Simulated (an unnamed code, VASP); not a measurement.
## Two plane-wave programs on NiSO

The input POSCAR:

```
NiSO
1.0
    3.0482167974      0.0000000000      0.0000000000
   -1.5241083987      2.6398331828      0.0000000000
    0.0000000000      0.0000000000     28.7292417592
Ni O S
1 1 1
Direct
    0.0000000000      0.0000000000      0.3174682624
    0.3333333333      0.6666666667      0.3483859696
    0.6666666667      0.3333333333      0.2739547693
```

File INCAR.step1:

```
SYSTEM = NiSO
  ALGO = Normal
  DIPOL = 0.5 0.5 0.313
  EDIFF = 1E-4
  ENCUT = 520
  GGA = PE
  IDIPOL = 3
  ISMEAR = 0
  LASPH = .TRUE.
  LCHARG = .FALSE.
  LDIPOL = .TRUE.
  LREAL = .FALSE.
  LWAVE = .TRUE.
  NBANDS = 18
  NELM = 100
  PREC = Accurate
  SIGMA = 0.01
```

INCAR.step2

```
SYSTEM = NiSO
  ALGO = Normal
  DIPOL = 0.5 0.5 0.313
  EDIFF = 1E-7
  ENCUT = 520
  IDIPOL = 3
  ISIF = 2
  ISMEAR = 0
  ISTART = 1
  LASPH = .TRUE.
  LCHARG = .FALSE.
  LDIPOL = .TRUE.
  LMIXTAU = .TRUE.
  LREAL = .FALSE.
  LWAVE = .FALSE.
  METAGGA = R2SCAN
  NBANDS = 18
  NELM = 100
  PREC = Accurate
  SIGMA = 0.01
```

File KPOINTS:

```
k-points
0
G
  12 12 1
  0 0 0
```

Input for the unnamed code:

```yaml
crystal:
  lattice:
    - [3.0482167974, 0.0, 0.0]
    - [-1.5241083987, 2.6398331828, 0.0]
    - [0.0, 0.0, 28.7292417592]
  atoms:
    - { symbol: Ni, position: [0.0, 0.0, 0.3174682624] }
    - { symbol: O, position: [0.3333333333, 0.6666666667, 0.3483859696] }
    - { symbol: S, position: [0.6666666667, 0.3333333333, 0.2739547693] }
  periodic: [true, true, false]
kpoints:
  mp_grid: { grid: [12, 12, 1] }
  band_path:
    path:
      - [0.0, 0.0, 0.0]
      - [0.5, 0.0, 0.0]
      - [0.3333333333, 0.3333333333, 0.0]
      - [-0.130208, 0.260417, 0.0]
      - [0.0, 0.25, 0.0]
    npoints: 1
hamiltonian:
  xc: r2scan
scf:
  occupations: { method: fixed }
  n_extra_bands: 4
output:
  forces: true
  stress: true
  eigenvalues: true
```

Alike in both runs: task single point; functional r2SCAN; k mesh 12 × 12 × 1; no spin polarisation.

|  | VASP | unnamed code |
| --- | --- | --- |
| version | VASP 6.6.1 | unnamed code |
| potentials or method | VASP PAW PBE potentials, release 64 (Ni, O, S) | plane waves, PAW |
| plane-wave cutoff (eV) | 520 | 500 |
| occupations | gaussian, width 0.01 eV | fixed |
| valence electrons in the cell | 22 | 30 |

VASP gave:

- gap on the k mesh at the Fermi level (eV): 0.52
- rms of the force components (eV/Å): 0.016

What did the unnamed code give for the same quantities?

gap on the k mesh at the Fermi level (eV): 0.55; rms of the force components (eV/Å): 0.002.

VASP's potentials were made for PBE, not for r2SCAN. Atom by atom the forces differ by 0.015 eV/Å (rms over components). VASP's potentials hold 22 valence electrons a cell and the unnamed code's 30, so a difference there can come from the potentials and not from the codes.

Cost of the runs:

- unnamed code: 13 s of wall time on 2 threads of an Arm Neoverse V2, started by `dft run input.yaml --threads 2 --pin off --max-ram 2764MiB --backend cpu --events-out ev --progress --plain --runs-dir out`.

Each run was timed once on a host shared with other jobs, which can slow it. A time includes anything else that the run computed. The unnamed code was a development build.
